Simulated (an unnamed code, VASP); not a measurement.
Ta2N in VASP and in the unnamed code

```
Ta N
1.0
     5.22886    0.00000    0.00000
    -2.61443    4.52833    0.00000
     0.00000    0.00000    4.88353
Ta N
6 3
Direct
  0.65498 0.65498 0.75260
  0.00000 0.34502 0.75260
  0.34502 0.00000 0.75260
  0.34502 0.34502 0.24740
  0.00000 0.65498 0.24740
  0.65498 0.00000 0.24740
  0.66667 0.33333 0.50000
  0.33333 0.66667 0.50000
  0.00000 0.00000 0.00000
```

Alike in both runs: task single point; functional LDA; k mesh 9 × 9 × 8; occupations gaussian, width 0.15 eV; no spin polarisation.

```csv
,VASP,unnamed code
version,VASP 6.6.1,unnamed code
potentials or method,"VASP PAW LDA potentials, release 64 (Ta_pv, N), cutoff 520 eV","scalar-relativistic, plane waves, PAW"
valence electrons in the cell,81,93
```

The unnamed code gave:

* gap on the k mesh at the Fermi level (eV): none
* pressure (GPa): 0.9
* traceless stress, the component that is largest in VASP (GPa): 0.92
* rms of the force components (eV/Å): 0.784

Task: Which values does VASP return?

Result: gap on the k mesh at the Fermi level (eV): none; pressure (GPa): 2.5; traceless stress, the component that is largest in VASP (GPa): 0.93; rms of the force components (eV/Å): 0.791.

LDA's correlation is that of Perdew and Zunger in VASP and of Perdew and Wang (1992) in the unnamed code. Atom by atom the forces differ by 0.011 eV/Å (rms over components). A gap of «none» marks a metal or a gap that the smearing closes. VASP's potentials hold 81 valence electrons a cell and the unnamed code's 93, so a difference there can come from the potentials and not from the codes.

Neither program's run includes spin-orbit coupling.

Run times:

|  | VASP | unnamed code |
| --- | --- | --- |
| wall time | not given | 12 s |
| run on | 1 core | 4 threads |
| processor | Intel Xeon Platinum 8488C (Sapphire Rapids) | AMD EPYC 7R43 (Zen 3) |
| launch command | `mpirun -np 1 vasp_std > vasp.out` | `dft run input.yaml --threads 4 --pin off --max-ram 8192MiB --backend cpu --events-out ev --progress --plain --runs-dir out` |

Each run was timed once on a shared host, so it is rough. A time includes anything else that the run computed. The unnamed code was a development build. These times show the scale of the cost.
